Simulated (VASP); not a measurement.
# Mg2SO (P6/mmm) in VASP: a series of runs, part 2 of 2

VASP 6.6.1. The steps go on from the part before.

### Step 3. Single point, PBE, collinear spin, ferromagnetic start

This run uses another cell than the first one, of 12.45 Å³/atom.

INCAR

```
  ALGO = Normal
  EDIFF = 1E-6
  ENCUT = 600
  GGA = PE
  GGA_COMPAT = False
  ISIF = 2
  ISMEAR = 0
  ISPIN = 2
  LASPH = True
  LCHARG = False
  LORBIT = 11
  LREAL = False
  LWAVE = False
  MAGMOM = 0 0 0 1
  NBANDS = 20
  NELM = 200
  PREC = Accurate
  SIGMA = 0.1
```

KPOINTS

```
k-points
0
Gamma
  6 6 4
```

POSCAR

```
Mg2SO
1.0
    3.8077292500      0.0000000000      0.0000000000
   -1.9038646200      3.2975902600      0.0000000000
    0.0000000000      0.0000000000      3.9664294300
Mg S O
2 1 1
Direct
    0.3333333300      0.6666666700      0.0000000000
    0.6666666700      0.3333333300      0.0000000000
    0.0000000000      0.0000000000      0.5000000000
    0.0000000000      0.0000000000      0.0000000000
```

Potentials or basis: VASP PAW PBE potentials, release 64 (Mg, S, O).

On the command line:

```
$ cat potpaw_PBE.64/Mg/POTCAR potpaw_PBE.64/S/POTCAR potpaw_PBE.64/O/POTCAR > POTCAR
$ mpirun -np 1 vasp_std > vasp.out
```

OUTCAR:

```text
EDIFF = 1E-6
   ENCUT = 600
   GGA = PE
   ISIF = 2
   ISMEAR = 0
   ISPIN = 2
   LASPH = True
   LORBIT = 11
   LREAL = False
   NELM = 200
   PREC = Accurate

 ion  position               nearest neighbor table
   1  0.333  0.667  0.000-   4 2.20   2 2.20   2 2.20   4 2.20   4 2.20   2 2.20   3 2.96   3 2.96
                             3 2.96   3 2.96   3 2.96   3 2.96
   2  0.667  0.333  0.000-   4 2.20   1 2.20   1 2.20   4 2.20   4 2.20   1 2.20   3 2.96   3 2.96
                             3 2.96   3 2.96   3 2.96   3 2.96
   3  0.000  0.000  0.500-   4 1.98   4 1.98   1 2.96   1 2.96   2 2.96   2 2.96   1 2.96   1 2.96
                             2 2.96   2 2.96   2 2.96   2 2.96   1 2.96   1 2.96
   4  0.000  0.000  0.000-   3 1.98   3 1.98   1 2.20   2 2.20   1 2.20   2 2.20   2 2.20   1 2.20

  LATTYP: Found a hexagonal cell.
 ALAT       =     3.8077292500
 C/A-ratio  =     1.0416784308

  Lattice vectors:

 A1 = (   3.8077292500,   0.0000000000,   0.0000000000)
 A2 = (  -1.9038646200,   3.2975902600,   0.0000000000)
 A3 = (   0.0000000000,   0.0000000000,   3.9664294300)

Analysis of symmetry for initial positions (statically):
=====================================================================
 Subroutine PRICEL returns:
 Original cell was already a primitive cell.

 Routine SETGRP: Setting up the symmetry group for a
 hexagonal supercell.

 Subroutine GETGRP returns: Found 24 space group operations
 (whereof 24 operations were pure point group operations)
 out of a pool of 24 trial point group operations.

The static configuration has the point symmetry D_6h.

Analysis of symmetry for dynamics (positions and initial velocities):
=====================================================================
 Subroutine PRICEL returns:
 Original cell was already a primitive cell.

 Routine SETGRP: Setting up the symmetry group for a
 hexagonal supercell.
[... 165 lines left out ...]
  free energy    TOTEN  =        -9.12292268 eV

  energy without entropy =       -9.12054192  energy(sigma->0) =       -9.12173230

 E-fermi :   8.1133     XC(G=0): -10.6456

 val. band max:        8.1131232921   @ k =   0.1667  -0.0000   0.5000
 cond. band min:       8.3837307110   @ k =   0.1667   0.1667   0.5000
 fundamental gap:      0.2706074188
 Fermi energy:         8.1133206325

 spin component 1

 k-point     1 :       0.0000    0.0000    0.0000
  band No.  band energies     occupation
      1     -14.9214      1.00000
      2      -5.1842      1.00000
      3      -2.7810      1.00000
      4      -0.3468      1.00000
      5      -0.3468      1.00000
      6       4.4181      1.00000
[... 459 lines left out ...]
      6       2.2535      1.00000
[... 12 lines left out ...]
     19      20.1536      0.00000
     20      21.3202      0.00000
 Fermi energy:         8.1133206325

 spin component 2

 k-point     1 :       0.0000    0.0000    0.0000
  band No.  band energies     occupation
      1     -14.9213      1.00000
      2      -5.1842      1.00000
      3      -2.7809      1.00000
      4      -0.3468      1.00000
      5      -0.3468      1.00000
      6       4.4182      1.00000
[... 472 lines left out ...]
     19      20.1536      0.00000
     20      21.3202      0.00000

------------------------ aborting loop because EDIFF is reached ----------------------------------------

  FORCE on cell =-STRESS in cart. coord.  units (eV):
  Direction    XX          YY          ZZ          XY          YZ          ZX
  --------------------------------------------------------------------------------------
  -------------------------------------------------------------------------------------
  Total       16.2740441     16.2740441     10.5975868      0.0000000      0.0000000      0.0000000
  in kB      523.5324277    523.5324273    340.9220422      0.0000008      0.0000000      0.0000000
  external PRESSURE =     462.6622991 kB  Pullay stress =       0.0000000 kB

 VOLUME and BASIS-vectors are now :
 -----------------------------------------------------------------------------
  energy-cutoff  :      600.00
  volume of cell :       49.80
      direct lattice vectors                 reciprocal lattice vectors
     3.807729250  0.000000000  0.000000000     0.262623715  0.151625872  0.000000000
    -1.903864620  3.297590260  0.000000000     0.000000000  0.303251745  0.000000000
     0.000000000  0.000000000  3.966429430     0.000000000  0.000000000  0.252115919

 POSITION                                       TOTAL-FORCE (eV/Angst)
 -----------------------------------------------------------------------------------
     -0.00000      2.19839      0.00000         0.000000      0.000000      0.000000
      1.90386      1.09920      0.00000        -0.000000      0.000000      0.000000
      0.00000      0.00000      1.98321         0.000000     -0.000000      0.000000
      0.00000      0.00000      0.00000         0.000000     -0.000000      0.000000
 -----------------------------------------------------------------------------------
    total drift:                                0.000000     -0.000000     -0.000000

  FREE ENERGIE OF THE ION-ELECTRON SYSTEM (eV)
  ---------------------------------------------------
  free  energy   TOTEN  =        -9.1229226804 eV

  energy  without entropy=       -9.1205419226  energy(sigma->0) =       -9.12173230

 total charge

# of ion       s       p       d       tot
------------------------------------------
    1        0.306   0.163   0.048   0.517
    2        0.306   0.163   0.048   0.517
    3        1.430   2.207   0.000   3.637
    4        1.642   3.396   0.000   5.039
--------------------------------------------------
tot          3.684   5.929   0.096   9.709

 magnetization (x)

# of ion       s       p       d       tot
------------------------------------------
    1        0.000  -0.000   0.000   0.000
    2        0.000  -0.000   0.000   0.000
    3        0.000   0.000   0.000   0.000
    4       -0.000  -0.000   0.000  -0.000
--------------------------------------------------
tot          0.000   0.000   0.000   0.000
```

stdout:

```text
POSCAR found type information on POSCAR MgS O
 POSCAR found :  3 types and       4 ions
 scaLAPACK will be used
 LDA part: xc-table for (Slater+PW92), standard interpolation
 POSCAR, INCAR and KPOINTS ok, starting setup
 FFT: planning ... GRIDC
 FFT: planning ... GRID_SOFT
 FFT: planning ... GRID
 WAVECAR not read
 entering main loop
```

It took 92 s on 1 thread of Intel Xeon 8259CL, shared host; peak memory 0.21 GiB.

What came out:

```
Free energy                                           : -9.1229 eV
Pressure                                              : 46.3 GPa
Band gap on the k mesh                                : zero (filled and empty bands overlap)
Net moment                                            : 0.00 μB per cell
Valence electrons inside the program's atomic spheres : Mg 0.52; S 3.64; O 5.04
```

Caveat: the k points lie up to 0.40 Å⁻¹ apart, too coarse for converged energies and pressures of a metal.

### Step 4. Single point, PBE, collinear spin, ferromagnetic start

INCAR

```
SYSTEM = Mg2SO
ALGO = Normal
EDIFF = 1E-6
ENCUT = 600
GGA = PE
GGA_COMPAT = .FALSE.
ISIF = 2
ISMEAR = 0
ISPIN = 2
LASPH = .TRUE.
LCHARG = .TRUE.
LELF = .TRUE.
LORBIT = 11
LREAL = .FALSE.
LVHAR = .TRUE.
LWAVE = .FALSE.
MAGMOM = 0 0 0 1
NBANDS = 20
NELM = 200
PREC = Accurate
SIGMA = 0.1
```

KPOINTS

```
k-points
0
G
  6 6 4
  0 0 0
```

POSCAR

```
Mg2SO
1.0
    4.4893335565      0.0000000000      0.0000000000
   -2.2446667782      3.8878769060      0.0000000000
    0.0000000000      0.0000000000      4.3365082785
Mg S O
2 1 1
Direct
    0.3333333333      0.6666666667      0.0000000000
    0.6666666667      0.3333333333      0.0000000000
    0.0000000000      0.0000000000      0.5000000000
    0.0000000000      0.0000000000      0.0000000000
```

On the command line:

```
$ cat potpaw_PBE.64/Mg/POTCAR potpaw_PBE.64/S/POTCAR potpaw_PBE.64/O/POTCAR > POTCAR
$ mpirun -np 1 vasp_std > vasp.out
```

Wall time 2.1 min (1 thread of Intel Xeon 8259CL, shared host); peak memory 0.27 GiB.

Results (log left out):

- Free energy: -11.9204 eV
- Pressure: -0.2 GPa
- Band gap on the k mesh: zero (filled and empty bands overlap)
- Net moment: 0.00 μB per cell
- Valence electrons inside the program's atomic spheres: Mg 0.34; S 3.54; O 4.83

Levels at points of the mesh, in eV from the Fermi level:
Spin up:
```tsv
k point	band 6	band 7	band 8	band 9	band 10	band 11
(0.00, 0.00, 0.00)	-3.66	-1.05	-1.05	1.78	1.78	2.29
(0.50, 0.00, 0.00)	-2.07	-1.41	-1.26	1.08	2.84	3.21
(0.00, 0.00, 0.50)	-2.91	-2.11	-2.11	-0.08	0.22	2.55
(0.50, 0.00, 0.50)	-2.85	-2.47	-1.69	0.29	0.48	1.95
```
Spin down:
```tsv
k point	band 6	band 7	band 8	band 9	band 10	band 11
(0.00, 0.00, 0.00)	-3.66	-1.05	-1.05	1.78	1.78	2.29
(0.50, 0.00, 0.00)	-2.07	-1.41	-1.26	1.08	2.84	3.21
(0.00, 0.00, 0.50)	-2.91	-2.11	-2.11	-0.07	0.22	2.55
(0.50, 0.00, 0.50)	-2.85	-2.47	-1.69	0.29	0.48	1.95
```

Caveat: the k points lie up to 0.36 Å⁻¹ apart, too coarse for converged energies and pressures of a metal; semilocal functionals underestimate gaps, and a narrow one can read as zero.

### Step 5. Single point, PBE, collinear spin, zero start

INCAR

```
PREC     = Accurate       # precision mode
ENCUT    = 600            # plane-wave cutoff, eV
EDIFF    = 1E-6           # SCF threshold, eV
ISMEAR   = 0              # smearing method
SIGMA    = 0.1            # smearing width, eV
LREAL    = F              # projectors in reciprocal space
LASPH    = T              # aspherical terms in the spheres
NELM     = 200            # most SCF steps
ALGO     = Normal         # electronic algorithm
ISIF     = 2              # what is computed and relaxed
LWAVE    = F              # write WAVECAR
LCHARG   = F              # write CHGCAR
ISPIN    = 2              # spin polarisation
MAGMOM   = 0 0 0 0        # initial moments
LORBIT   = 11             # projections on sites
GGA      = PE             # functional
NBANDS   = 20             # bands
GGA_COMPAT= F
```

KPOINTS

```
regular mesh
0
Gamma
  12 12 10
```

POSCAR

```
Mg2SO
1.0
    4.4790464564      0.0000000000      0.0000000000
   -2.2395232282      3.8789680160      0.0000000000
    0.0000000000      0.0000000000      4.3642962992
Mg S O
2 1 1
Direct
    0.3333333333      0.6666666667      0.0000000000
    0.6666666667      0.3333333333      0.0000000000
    0.0000000000      0.0000000000      0.5000000000
    0.0000000000      0.0000000000      0.0000000000
```

On the command line:

```
$ cat potpaw_PBE.64/Mg/POTCAR potpaw_PBE.64/S/POTCAR potpaw_PBE.64/O/POTCAR > POTCAR
$ mpirun -np 1 vasp_std > vasp.out
```

Wall time 8.3 min (1 thread of Intel Xeon 8259CL, shared host); peak memory 0.48 GiB.

The run converged. Its results:

```yaml
Free_energy: -11.8737 eV
Pressure: -0.1 GPa
Band_gap_on_the_k_mesh: zero (filled and empty bands overlap)
Net_moment: 0.00 μB per cell
Valence_electrons_inside_the_program's_atomic_spheres: Mg 0.34; S 3.53; O 4.83
```

Levels at points of the mesh, in eV from the Fermi level:
Spin up:
```
           k point  band 4  band 5  band 6  band 7  band 8  band 9  band 10  band 11  band 12  band 13
(0.00, 0.00, 0.00)   -5.17   -5.17   -3.71   -1.14   -1.14    1.75     1.75     2.14     4.75     4.84
(0.50, 0.00, 0.00)   -6.82   -5.46   -2.16   -1.44   -1.35    1.04     2.72     3.02     3.68     5.23
(0.00, 0.00, 0.50)   -4.70   -3.83   -2.99   -2.16   -2.16   -0.20     0.18     2.50     2.50     5.43
(0.50, 0.00, 0.50)   -4.93   -3.92   -2.94   -2.52   -1.80    0.20     0.43     1.93     3.48     4.32
```
Spin down:
| k point | band 4 | band 5 | band 6 | band 7 | band 8 | band 9 | band 10 | band 11 | band 12 | band 13 |
| --- | --- | --- | --- | --- | --- | --- | --- | --- | --- | --- |
| (0.00, 0.00, 0.00) | -5.17 | -5.17 | -3.71 | -1.14 | -1.14 | 1.75 | 1.75 | 2.14 | 4.75 | 4.84 |
| (0.50, 0.00, 0.00) | -6.82 | -5.46 | -2.16 | -1.44 | -1.35 | 1.04 | 2.72 | 3.02 | 3.68 | 5.23 |
| (0.00, 0.00, 0.50) | -4.70 | -3.83 | -2.99 | -2.16 | -2.16 | -0.20 | 0.18 | 2.50 | 2.50 | 5.43 |
| (0.50, 0.00, 0.50) | -4.93 | -3.92 | -2.94 | -2.52 | -1.80 | 0.20 | 0.43 | 1.93 | 3.48 | 4.32 |

### Step 6. The runs side by side

```tsv
task	spin	cell	k mesh	gap on the mesh (eV)	pressure (GPa)	moment (μB)
relaxation of cell and atoms	off	relaxed from a = 4.489, b = 4.489, c = 4.337 Å, angles 90.0, 90.0, 120.0°, 4 atoms	12 × 12 × 10	none	0.0	-
single point	collinear, ferromagnetic start	a = 3.808, b = 3.808, c = 3.966 Å, angles 90.0, 90.0, 120.0°, 4 atoms	6 × 6 × 4	none	46.3	0.00
single point	collinear, ferromagnetic start	a = 4.489, b = 4.489, c = 4.337 Å, angles 90.0, 90.0, 120.0°, 4 atoms	6 × 6 × 4	none	-0.2	0.00
single point	collinear, zero start	a = 4.479, b = 4.479, c = 4.364 Å, angles 90.0, 90.0, 120.0°, 4 atoms	12 × 12 × 10	none	-0.1	0.00
```

Alike in all rows: level PBE; potentials or basis VASP PAW PBE potentials, release 64 (Mg, S, O); cutoff (eV) 600; smearing gaussian 0.1 eV.

Caveats: some runs use coarse meshes; semilocal functionals underestimate gaps, and a narrow one can read as zero (at least some runs).

Absolute energies hang on the potentials; compare differences alone.

The gap in the log of VASP goes by the Fermi energy; the results here count the filled bands.